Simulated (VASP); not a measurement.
Runs of VASP 6.6.1 on MgS. The structure is that of space group Fm-3m (No. 225), or close to it. The cells are those of the table. 

```tsv
cell	gap on the mesh (eV)	pressure (GPa)
a = 3.735, b = 3.735, c = 3.679 Å, angles 60.5, 60.5, 59.0°, 2 atoms	2.37	-5.6
a = 3.735, b = 3.735, c = 3.790 Å, angles 59.5, 59.5, 61.0°, 2 atoms	2.31	-7.3
a = 3.661, b = 3.661, c = 3.642 Å, angles 60.2, 60.2, 59.7°, 2 atoms	2.55	(b)
a = 3.716, b = 3.716, c = 3.679 Å, angles 60.3, 60.3, 59.3°, 2 atoms	2.43	-5.1
a = 3.625, b = 3.625, c = 3.679 Å, angles 59.5, 59.5, 61.0°, 2 atoms	2.48	(a)
a = 3.643, b = 3.643, c = 3.606 Å, angles 60.3, 60.3, 59.3°, 2 atoms	2.55	-0.7
```

Alike in all rows: task electric field gradients; level LDA; potentials or basis VASP PAW LDA potentials, release 64 (Mg, S); no spin polarisation; k mesh 8 × 8 × 8; cutoff (eV) 520; smearing fermi-dirac 0.01 eV.

Q: Estimate the missing entries.

A: (a) -1.4; (b) -2.4.

Caveats: the cell stands under tension (at least some runs).

A k mesh can miss the band edges.

Cost: 6 timed runs behind this (inputs of 2 atoms) needed 15 to 28 s of wall time each (median 22 s), on one MPI rank of Intel Xeon (Emerald Rapids) or Intel Xeon 8481C. Launch command: `mpirun -np 1 vasp_std > vasp.out`. The hosts were shared with other jobs.
